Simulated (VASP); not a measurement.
# KTaO3 (P4/mmm) in VASP: dielectric tensor with r2SCAN

Aim: the dielectric tensor of KTaO3 with r2SCAN.

All numbers are computed with VASP 6.6.1; they aren't measurements. Logs are shortened: lines on timing, memory, paths and dates and some standing lists are left out, and cuts for length are marked.

**1. The cell of the first run**

Symmetry: P4/mmm, No. 123, tetragonal system. Conventional cell: a = 3.990 Å, b = 3.990 Å, c = 4.030 Å, α = 90.00°, β = 90.00°, γ = 90.00°. K (site symmetry 4/mmm) has 12 O at 2.82 to 2.84 Å and 8 Ta at 3.47 Å within 3.7 Å. Within 2.6 Å of Ta (site symmetry 4/mmm) lie 6 O at 2.00 to 2.02 Å. O (site symmetry 4/mmm) has 2 Ta at 2.02 Å within 2.7 Å. Within 2.6 Å of O (site symmetry mmm) lie 2 Ta at 2.00 Å.

**2. Dielectric tensor, r2SCAN (uniaxial z strain +1.0%)**

Contents of INCAR:

```
PREC = Accurate ; ENCUT = 520
EDIFF = 1E-8 ; ISMEAR = 0
SIGMA = 0.01 ; LREAL = False
LASPH = True ; NELM = 60
ALGO = Normal ; ISIF = 2
LWAVE = False ; LCHARG = False
METAGGA = R2SCAN ; LMIXTAU = True
LCALCEPS = True
```

Contents of KPOINTS:

```
regular mesh
0
Gamma
  6 6 6
```

Contents of POSCAR:

```
KTaO3
1.0
    3.9901311030      0.0000000000      0.0000000000
    0.0000000000      3.9901311030      0.0000000000
    0.0000000000      0.0000000000      4.0300324140
K Ta O
1 1 3
Direct
    0.0000000000      0.0000000000      0.0000000000
    0.5000000000      0.5000000000      0.5000000000
    0.5000000000      0.5000000000      0.0000000000
    0.5000000000      0.0000000000      0.5000000000
    0.0000000000      0.5000000000      0.5000000000
```

Potentials or basis: VASP PAW PBE potentials, release 64 (K_sv, Ta_pv, O).

Launch:

```bash
$ cat potpaw_PBE.64/K_sv/POTCAR potpaw_PBE.64/Ta_pv/POTCAR potpaw_PBE.64/O/POTCAR > POTCAR
$ mpirun -np 1 vasp_std > vasp.out
```

OUTCAR:

```text
PREC = Accurate
   ENCUT = 520
   EDIFF = 1E-8
   ISMEAR = 0
   LREAL = False
   LASPH = True
   NELM = 60
   ISIF = 2
   METAGGA = R2SCAN

 ion  position               nearest neighbor table
   1  0.000  0.000  0.000-   3 2.82   3 2.82   3 2.82   3 2.82   5 2.84   4 2.84   5 2.84   5 2.84
                             5 2.84   4 2.84   4 2.84   4 2.84   2 3.47   2 3.47   2 3.47   2 3.47
   2  0.500  0.500  0.500-   4 2.00   5 2.00   4 2.00   5 2.00   3 2.02   3 2.02   1 3.47   1 3.47
                             1 3.47   1 3.47   1 3.47   1 3.47   1 3.47   1 3.47
   3  0.500  0.500  0.000-   2 2.02   2 2.02   1 2.82   1 2.82   1 2.82   1 2.82
   4  0.500  0.000  0.500-   2 2.00   2 2.00   1 2.84   1 2.84   1 2.84   1 2.84
   5  0.000  0.500  0.500-   2 2.00   2 2.00   1 2.84   1 2.84   1 2.84   1 2.84

  LATTYP: Found a simple tetragonal cell.
 ALAT       =     3.9901311030
 C/A-ratio  =     1.0100000000

  Lattice vectors:

 A1 = (   3.9901311030,   0.0000000000,   0.0000000000)
 A2 = (   0.0000000000,   3.9901311030,   0.0000000000)
 A3 = (   0.0000000000,   0.0000000000,   4.0300324140)

Analysis of symmetry for initial positions (statically):
=====================================================================
 Subroutine PRICEL returns:
 Original cell was already a primitive cell.

 Routine SETGRP: Setting up the symmetry group for a
 simple tetragonal supercell.

 Subroutine GETGRP returns: Found 16 space group operations
 (whereof 16 operations were pure point group operations)
 out of a pool of 16 trial point group operations.

The static configuration has the point symmetry D_4h.

Analysis of symmetry for dynamics (positions and initial velocities):
=====================================================================
 Subroutine PRICEL returns:
 Original cell was already a primitive cell.

 Routine SETGRP: Setting up the symmetry group for a
 simple tetragonal supercell.

 Subroutine GETGRP returns: Found 16 space group operations
 (whereof 16 operations were pure point group operations)
 out of a pool of 16 trial point group operations.

The dynamic configuration has the point symmetry D_4h.

 Subroutine INISYM returns: Found 16 space group operations
 (whereof 16 operations are pure point group operations),
 and found     1 'primitive' translations

----------------------------------------------------------------------------------------

                                     Primitive cell

  volume of cell :      64.1627

  direct lattice vectors                    reciprocal lattice vectors
     3.990131103  0.000000000  0.000000000     0.250618332  0.000000000  0.000000000
     0.000000000  3.990131103  0.000000000     0.000000000  0.250618332  0.000000000
     0.000000000  0.000000000  4.030032414     0.000000000  0.000000000  0.248136962

  length of vectors
     3.990131103  3.990131103  4.030032414     0.250618332  0.250618332  0.248136962

  position of ions in fractional coordinates (direct lattice)
     0.000000000  0.000000000  0.000000000
     0.500000000  0.500000000  0.500000000
     0.500000000  0.500000000  0.000000000
     0.500000000  0.000000000  0.500000000
     0.000000000  0.500000000  0.500000000

  ion indices of the primitive-cell ions
   primitive index   ion index
                 1           1
                 2           2
                 3           3
                 4           4
                 5           5

----------------------------------------------------------------------------------------

 KPOINTS: regular mesh

Automatic generation of k-mesh.
 Grid dimensions read from file:
 generate k-points for:    6    6    6

 Generating k-lattice:

  Cartesian coordinates                     Fractional coordinates (reciprocal lattice)
     0.041769722  0.000000000  0.000000000     0.166666667  0.000000000  0.000000000
     0.000000000  0.041769722  0.000000000     0.000000000  0.166666667  0.000000000
     0.000000000  0.000000000  0.041356160     0.000000000  0.000000000  0.166666667

  Length of vectors
     0.041769722  0.041769722  0.041356160

  Shift w.r.t. Gamma in fractional coordinates (k-lattice)
     0.000000000  0.000000000  0.000000000

 Subroutine IBZKPT returns following result:
 ===========================================

 Found     40 irreducible k-points:

 Following reciprocal coordinates:
            Coordinates               Weight
  0.000000  0.000000  0.000000      1.000000
  0.166667  0.000000  0.000000      4.000000
  0.333333  0.000000  0.000000      4.000000
  0.500000  0.000000  0.000000      2.000000
  0.166667  0.166667  0.000000      4.000000
  0.333333  0.166667  0.000000      8.000000
[... 16 lines left out ...]
  0.333333  0.000000  0.333333      8.000000
  0.500000  0.000000  0.333333      4.000000
 [... further k-points ...]
   k-points           NKPTS =     40   k-points in BZ     NKDIM =     40   number of bands    NBANDS=     23
   number of dos      NEDOS =    301   number of ions     NIONS =      5
   total plane-waves  NPLWV =  27000
   dimension x,y,z NGX =    30 NGY =   30 NGZ =   30
   dimension x,y,z NGXF=    60 NGYF=   60 NGZF=   60
   ions per type =               1   1   3
   NGX,Y,Z   is equivalent  to a cutoff of  12.50, 12.50, 12.38 a.u.
   NGXF,Y,Z  is equivalent  to a cutoff of  25.00, 25.00, 24.75 a.u.
 SYSTEM =  unknown system
   PREC   = accura    normal or accurate (medium, high low for compatibility)
   ISTART =      0    job   : 0-new  1-cont  2-samecut
   ICHARG =      2    charge: 1-file 2-atom 10-const
   ISPIN  =      1    spin polarized calculation?
   LNONCOLLINEAR =      F non collinear calculations
   LSORBIT =      F    spin-orbit coupling
   LASPH  =      T    aspherical Exc in radial PAW
   ENCUT  =  520.0 eV  38.22 Ry    6.18 a.u.   7.42  7.42  7.49*2*pi/ulx,y,z
   NELM   =     60;   NELMIN=  2; NELMDL= -5     # of ELM steps
   EDIFF  = 0.1E-07   stopping-criterion for ELM
   LREAL  =      F    real-space projection
   EDIFFG = 0.1E-06   stopping-criterion for IOM
   NSW    =      0    number of steps for IOM
   IBRION =     -1    ionic relax: 0-MD 1-quasi-New 2-CG
   NFREE  =      0    steps in history (QN), initial steepest desc. (CG)
   ISIF   =      2    stress and relaxation
   ISYM   =      2    0-nonsym 1-usesym 2-fastsym
   POTIM  = 0.5000    time-step for ionic-motion
   TEBEG  =    0.0;   TEEND  =   0.0 temperature during run
   PSTRESS=    0.0 pullay stress
   NELECT =      38.0000    total number of electrons
   NUPDOWN=      -1.0000    fix difference up-down
   EMIN   =  10.00;   EMAX   =-10.00  energy-range for DOS
   EFERMI =   0.00;   METHOD = LEGACY
   ISMEAR =     0;   SIGMA  =   0.01  broadening in eV -4-tet -1-fermi 0-gaus
   EFERMI_NEDOS =   21; number of points for ismear=-14 and -15
   IALGO  =     38    algorithm
   IMIX   =      4    mixing-type and parameters
     AMIX     =   0.40;   BMIX     =  1.00
     AMIX_MAG =   1.60;   BMIX_MAG =  1.00
  volume/ion in A,a.u.               =      12.83        86.60
  Fermi-wavevector in a.u.,A,eV,Ry     =   1.374807  2.598009 25.716295  1.890094
  Thomas-Fermi vector in A             =   2.500200
   LORBIT       =      0    0 simple, 1 ext, 2 COOP (PROOUT), +10 PAW based schemes
   METAGGA = R2SCAN    functional components
   LHFCALC =     F    Hartree Fock is set to
   AEXX    =    0.0000 exact exchange contribution
   IVDW    =     0    specifies the selected vdW correction
   LEPSILON=     F    determine dielectric tensor
   LRPA    =     F    only Hartree local field effects (RPA)
   LRPA       =     F
 non-spin polarized calculation
 Gauss-broadening in eV      SIGMA  =   0.01
  energy-cutoff  :      520.00
  volume of cell :       64.16
 maximum number of plane-waves:      1751
 NGX is ok and might be reduce to    30

 Total electronic dipole moment: p[elc]=(    -3.99013     4.00403     4.03003 ) |e| Angst

 number of electron      37.9999978 magnetization

 Free energy of the ion-electron system (eV)
  ---------------------------------------------------
  ext. energy  EPLUGINS =         0.00000000
  ---------------------------------------------------
  free energy    TOTEN  =       -87.19836832 eV

  energy without entropy =      -87.19836832  energy(sigma->0) =      -87.19836832

 E-fermi :   1.4640     XC(G=0): -11.4936

 val. band max:        1.3488307345   @ k =   0.5000   0.5000   0.5000
 cond. band min:   10000.0000000000   @ k =   0.0000   0.0000   0.0000
 fundamental gap:   9998.6511692655
 Fermi energy:         1.4640285764

 k-point     1 :       0.0000    0.0000    0.0000
  band No.  band energies     occupation
      1     -33.9972      2.00000
      2     -33.9972      2.00000
      3     -33.9829      2.00000
      4     -27.1158      2.00000
      5     -17.1761      2.00000
      6     -16.5535      2.00000
[... 15 lines left out ...]
     22   10000.0000      0.00000
     23   10000.0000      0.00000

 k-point     2 :       0.1667    0.0000    0.0000
  band No.  band energies     occupation
      1     -34.0224      2.00000
      2     -33.9964      2.00000
      3     -33.9820      2.00000
      4     -27.1092      2.00000
      5     -17.0935      2.00000
      6     -16.4747      2.00000
[... 15 lines left out ...]
     22   10000.0000      0.00000
     23   10000.0000      0.00000

 k-point     3 :       0.3333    0.0000    0.0000
  band No.  band energies     occupation
      1     -34.0721      2.00000
      2     -33.9947      2.00000
      3     -33.9803      2.00000
      4     -27.0962      2.00000
      5     -17.0420      2.00000
      6     -16.4510      2.00000
[... 15 lines left out ...]
     22   10000.0000      0.00000
     23   10000.0000      0.00000
[... 495 lines left out ...]
 k-point    23 :       0.3333    0.0000    0.3333
  band No.  band energies     occupation
      1     -34.0693      2.00000
      2     -34.0454      2.00000
      3     -33.9924      2.00000
      4     -27.0847      2.00000
      5     -16.8449      2.00000
      6     -15.9703      2.00000
[... 15 lines left out ...]
     22   10000.0000      0.00000
     23   10000.0000      0.00000

 k-point    24 :       0.5000    0.0000    0.3333
  band No.  band energies     occupation
      1     -34.0937      2.00000
      2     -34.0444      2.00000
      3     -33.9916      2.00000
      4     -27.0805      2.00000
      5     -16.8136      2.00000
      6     -15.8809      2.00000
[... 15 lines left out ...]
     22   10000.0000      0.00000
     23   10000.0000      0.00000

 [... further k-points ...]

------------------------ aborting loop because EDIFF is reached ----------------------------------------

            Ionic dipole moment: p[ion]=(   -45.88651   -45.88651   -46.34537 ) |e| Angst

 Total electronic dipole moment: p[elc]=(    -3.99013    -3.99013     4.04402 ) |e| Angst

 MACROSCOPIC STATIC DIELECTRIC TENSOR (including local field effects)
 ------------------------------------------------------
           4.919045     0.000000    -0.000000
           0.000000     4.919045     0.000000
          -0.000000    -0.000000     4.944271
 ------------------------------------------------------

 PIEZOELECTRIC TENSOR (including local field effects) (e Angst)
          XX          YY          ZZ          XY          YZ          ZX
  --------------------------------------------------------------------------------
  x     0.00000     0.00000     0.00000     0.00000     0.00000     0.00000
  y     0.00000     0.00000     0.00000     0.00000     0.00000     0.00000
  z     0.00000     0.00000     0.00000     0.00000     0.00000     0.00000

 PIEZOELECTRIC TENSOR (including local field effects) (C/m^2)
          XX          YY          ZZ          XY          YZ          ZX
  --------------------------------------------------------------------------------
  x     0.00000     0.00000     0.00000     0.00000     0.00000     0.00000
  y     0.00000     0.00000     0.00000     0.00000     0.00000     0.00000
  z     0.00000     0.00000     0.00000     0.00000     0.00000     0.00000

 BORN EFFECTIVE CHARGES (including local field effects) (in |e|, cummulative output)
 ---------------------------------------------------------------------------------
 ion    1
    1     1.13238     0.00000     0.00000
    2     0.00000     1.13238     0.00000
    3     0.00000    -0.00000     1.12903
 ion    2
    1     8.57899     0.00000     0.00000
    2     0.00000     8.57899     0.00000
    3     0.00000     0.00000     8.49374
 ion    3
    1    -1.64173     0.00000     0.00000
    2     0.00000    -1.64173     0.00000
    3     0.00000     0.00000    -6.34054
 ion    4
    1    -1.63529     0.00000     0.00000
    2     0.00000    -6.43435     0.00000
    3     0.00000     0.00000    -1.64111
 ion    5
    1    -6.43435     0.00000     0.00000
    2     0.00000    -1.63529     0.00000
    3     0.00000     0.00000    -1.64111

  FORCE on cell =-STRESS in cart. coord.  units (eV):
  Direction    XX          YY          ZZ          XY          YZ          ZX
  --------------------------------------------------------------------------------------
  -------------------------------------------------------------------------------------
  Total        0.0353234      0.0353234     -1.4185574      0.0000000      0.0000000      0.0000000
  in kB        0.8820449      0.8820449    -35.4221252      0.0000000      0.0000000      0.0000000
  external PRESSURE =     -11.2193451 kB  Pullay stress =       0.0000000 kB

 VOLUME and BASIS-vectors are now :
 -----------------------------------------------------------------------------
  energy-cutoff  :      520.00
  volume of cell :       64.16
      direct lattice vectors                 reciprocal lattice vectors
     3.990131103  0.000000000  0.000000000     0.250618332  0.000000000  0.000000000
     0.000000000  3.990131103  0.000000000     0.000000000  0.250618332  0.000000000
     0.000000000  0.000000000  4.030032414     0.000000000  0.000000000  0.248136962

 POSITION                                       TOTAL-FORCE (eV/Angst)
 -----------------------------------------------------------------------------------
      0.00000      0.00000      0.00000         0.000000      0.000000      0.000000
      1.99507      1.99507      2.01502         0.000000      0.000000      0.000000
      1.99507      1.99507      0.00000         0.000000      0.000000      0.000000
      1.99507      0.00000      2.01502         0.000000      0.000000      0.000000
      0.00000      1.99507      2.01502         0.000000      0.000000      0.000000
 -----------------------------------------------------------------------------------
    total drift:                                0.000000      0.000000     -0.000000

  FREE ENERGIE OF THE ION-ELECTRON SYSTEM (eV)
  ---------------------------------------------------
  free  energy   TOTEN  =       -87.1983683220 eV

  energy  without entropy=      -87.1983683220  energy(sigma->0) =      -87.19836832
```

It took 2.6 h on 1 thread of Oxide Virtual Turin-like, shared host; peak memory 0.46 GiB.

What came out:

```
Band gap on the k mesh                  : 2.56 eV (least direct gap 3.21 eV)
Electronic dielectric tensor (diagonal) : 4.92, 4.92, 4.94
Born charges (mean of the diagonal)     : K +1.13; Ta +8.55; O -3.21, -3.24 (each value once) e
```

Levels at points of the mesh, in eV from the valence-band top:
```csv
k point,band 15,band 16,band 17,band 18,band 19,band 20,band 21,band 22,band 23
"(0.00, 0.00, 0.00)",-1.06,-1.06,-0.67,-0.66,-0.66,2.56,2.56,2.57,6.83
"(0.50, 0.00, 0.00)",-2.36,-2.12,-1.51,-0.90,-0.87,2.71,5.39,5.39,6.91
"(0.50, 0.50, 0.00)",-2.85,-1.75,-1.39,-1.39,-0.05,5.43,5.43,6.74,7.79
"(0.00, 0.00, 0.50)",-2.41,-2.17,-1.54,-0.91,-0.91,2.71,5.26,5.26,7.04
"(0.50, 0.00, 0.50)",-2.69,-1.77,-1.50,-1.49,-0.04,5.30,5.43,6.65,8.03
"(0.50, 0.50, 0.50)",-3.89,-3.89,-0.02,0.00,0.00,6.78,6.78,6.86,9.60
```

Electronic dielectric tensor:
```
4.92 0.00 0.00
0.00 4.92 0.00
0.00 0.00 4.94
```

Born effective charge tensors (e):
atom 1, K
```
1.13 0.00 0.00
0.00 1.13 0.00
0.00 0.00 1.13
```
atom 2, Ta
```
8.58 0.00 0.00
0.00 8.58 0.00
0.00 0.00 8.49
```
atom 3, O
```
-1.64  0.00  0.00
 0.00 -1.64  0.00
 0.00  0.00 -6.34
```
atom 4, O
```
-1.64  0.00  0.00
 0.00 -6.43  0.00
 0.00  0.00 -1.64
```
atom 5, O
```
-6.43  0.00  0.00
 0.00 -1.64  0.00
 0.00  0.00 -1.64
```

Dipole moments of the cell (e·Å, modulo the quantum): ionic -45.887, -45.887, -46.345; electronic -3.990, -3.990, 4.044

Caveat: the cell differs from its parent crystal (uniaxial z strain +1.0%); the PAW data sets were made with another functional, which shifts forces and pressure a little; spin-orbit coupling is left out, which moves the levels of the heavy elements. A k mesh can miss the band edges.

The gap in the log of VASP goes by the Fermi energy; the results here count the filled bands.